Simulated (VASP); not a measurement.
# Si (C2/m) in VASP: a series of runs, part 2 of 2

VASP 6.6.1. Earlier steps stand in the parts before.

## 3. Single point, r2SCAN (the part above a cut slid along it)

POSCAR

```
Si
1.0
    2.7154700000     -2.7154700000      0.0000000000
    2.7154700000      0.0000000000     -2.7154700000
    9.5041450000      3.3943375000      3.3943375000
Si
6
Direct
    0.2604416667      0.2604416667      0.5416333333
    0.8437750000     -0.1562250000      0.2083000000
   -0.3228916667     -0.3228916667      0.8749666667
    0.0729416667      0.0729416667      0.7916333333
    0.6562750000      0.6562750000      0.4583000000
    0.2396083333      0.2396083333      0.1249666667
```

INCAR.step1

```
SYSTEM = Si
  PREC = Accurate
  ENCUT = 520
  ISMEAR = 0
  SIGMA = 0.05
  LREAL = .False.
  LASPH = .True.
  NELM = 60
  NBANDS = 21
  GGA = PE
  ALGO = Normal
  EDIFF = 1E-4
  LWAVE = .True.
  LCHARG = .False.
```

INCAR.step2

```
SYSTEM = Si
  PREC = Accurate
  ENCUT = 520
  EDIFF = 1E-6
  ISMEAR = 0
  SIGMA = 0.05
  LREAL = .False.
  LASPH = .True.
  NELM = 60
  ALGO = Normal
  ISIF = 2
  LWAVE = .False.
  LCHARG = .False.
  METAGGA = R2SCAN
  LMIXTAU = .True.
  NBANDS = 21
  ISTART = 1
```

KPOINTS

```
Automatic mesh
0
Gamma
  8 8 3
  0 0 0
```

Potentials or basis: VASP PAW PBE potentials, release 64 (Si).

Command:

```sh
$ cat potpaw_PBE.64/Si/POTCAR > POTCAR
$ cp INCAR.step1 INCAR
$ mpirun -np 1 vasp_std > vasp.out
$ cp INCAR.step2 INCAR
$ mpirun -np 1 vasp_std > vasp.out
```

OUTCAR:

```text
SYSTEM = Si
   PREC = Accurate
   ENCUT = 520
   EDIFF = 1E-6
   ISMEAR = 0
   LREAL = .False.
   LASPH = .True.
   NELM = 60
   ISIF = 2
   METAGGA = R2SCAN
   ISTART = 1

 ion  position               nearest neighbor table
   1  0.260  0.260  0.542-   5 2.35   5 2.35   5 2.35   4 2.35
   2  0.844  0.844  0.208-   6 2.35   6 2.35   6 2.35   5 2.35
   3  0.677  0.677  0.875-   4 2.35   4 2.35   4 2.35   6 2.88
   4  0.073  0.073  0.792-   1 2.35   3 2.35   3 2.35   3 2.35
   5  0.656  0.656  0.458-   1 2.35   1 2.35   1 2.35   2 2.35
   6  0.240  0.240  0.125-   2 2.35   2 2.35   2 2.35   3 2.88

  LATTYP: Found a base centered monoclinic cell.
 ALAT       =     6.6515159118
 B/A-ratio  =     0.5773502692
 C/A-ratio  =     1.4361406616
 COS(beta)  =    -0.1740776560

  Lattice vectors:

 A1 = (   2.7154700000,  -2.7154700000,   0.0000000000)
 A2 = (   2.7154700000,   0.0000000000,  -2.7154700000)
 A3 = (   4.0732050000,   6.1098075000,   6.1098075000)

Analysis of symmetry for initial positions (statically):
=====================================================================
 Subroutine PRICEL returns:
 Original cell was already a primitive cell.

[... 179 lines left out ...]

 E-fermi :   5.6953     XC(G=0):  -9.9338

 val. band max:        5.6933646551   @ k =   0.0000   0.0000   0.0000
 cond. band min:       5.7070425457   @ k =   0.5000   0.3750   0.3333
 fundamental gap:      0.0136778906
 Fermi energy:         5.6952801573

 k-point     1 :       0.0000    0.0000    0.0000
  band No.  band energies     occupation
      1      -6.7431      2.00000
      2      -5.3863      2.00000
      3      -5.2491      2.00000
      4       0.1237      2.00000
      5       0.6524      2.00000
      6       4.5350      2.00000
[... 565 lines left out ...]
     20      11.3783      0.00000
     21      11.7676      0.00000

 [... further k-points ...]
[... 5 lines left out ...]
  --------------------------------------------------------------------------------------
  -------------------------------------------------------------------------------------
  Total        0.5424118     -1.7079715     -1.7079715      1.3440356     -1.3174432      1.3440342
  in kB        7.2335826    -22.7774401    -22.7774401     17.9240058    -17.5693709     17.9239868
  external PRESSURE =     -12.7737659 kB  Pullay stress =       0.0000000 kB

 VOLUME and BASIS-vectors are now :
 -----------------------------------------------------------------------------
  energy-cutoff  :      520.00
  volume of cell :      120.14
      direct lattice vectors                 reciprocal lattice vectors
     2.715470000 -2.715470000  0.000000000     0.076720911 -0.291539463  0.076720911
     2.715470000  0.000000000 -2.715470000     0.076720911  0.076720911 -0.291539463
     9.504145000  3.394337500  3.394337500     0.061376729  0.061376729  0.061376729

 POSITION                                       TOTAL-FORCE (eV/Angst)
 -----------------------------------------------------------------------------------
      6.56220      1.13126      1.13126        -0.185284     -0.059473     -0.059473
      6.56220     -1.58421     -1.58421        -0.214503      0.040103      0.040103
     11.99314      1.13126      1.13126        -0.603582      0.629784      0.629784
      7.91994      2.48900      2.48900         0.214503     -0.040103     -0.040103
      7.91994     -0.22647     -0.22647         0.185284      0.059473      0.059473
      2.48900     -0.22647     -0.22647         0.603582     -0.629784     -0.629784
 -----------------------------------------------------------------------------------
    total drift:                               -0.000001     -0.000001     -0.000001

  FREE ENERGIE OF THE ION-ELECTRON SYSTEM (eV)
  ---------------------------------------------------
  free  energy   TOTEN  =       -51.2950138212 eV

  energy  without entropy=      -51.2929806801  energy(sigma->0) =      -51.29399725
```

OUTCAR.step1:

```text
SYSTEM = Si
   PREC = Accurate
   ENCUT = 520
   ISMEAR = 0
   LREAL = .False.
   LASPH = .True.
   NELM = 60
[... 817 lines left out ...]
      7.91994      2.48900      2.48900         0.197766     -0.020763     -0.020763
      7.91994     -0.22647     -0.22647         0.163926      0.059021      0.059021
      2.48900     -0.22647     -0.22647         0.388628     -0.657651     -0.657651
 -----------------------------------------------------------------------------------
    total drift:                               -0.000000     -0.000000     -0.000000

  FREE ENERGIE OF THE ION-ELECTRON SYSTEM (eV)
  ---------------------------------------------------
  free  energy   TOTEN  =       -31.3649287370 eV

  energy  without entropy=      -31.3630029406  energy(sigma->0) =      -31.36396584
```

Run time: 12 min. Hardware: 1 thread of Oxide Virtual Turin-like, shared host; peak memory 0.29 GiB.

What came out:

- Free energy: -51.2950 eV
- Pressure: -1.3 GPa
- Largest force: 1.076 eV/Å
- Band gap on the k mesh: zero (bands 12 and 13 overlap by 1.54 eV)

Forces in eV/Å, atoms in the order of the input:
```
Si  -0.185 -0.059 -0.059
Si  -0.215  0.040  0.040
Si  -0.604  0.630  0.630
Si   0.215 -0.040 -0.040
Si   0.185  0.059  0.059
Si   0.604 -0.630 -0.630
```

Caveat: the cell differs from its parent crystal (the part above a cut slid along it); the PAW data sets were made with another functional, which shifts forces and pressure a little.
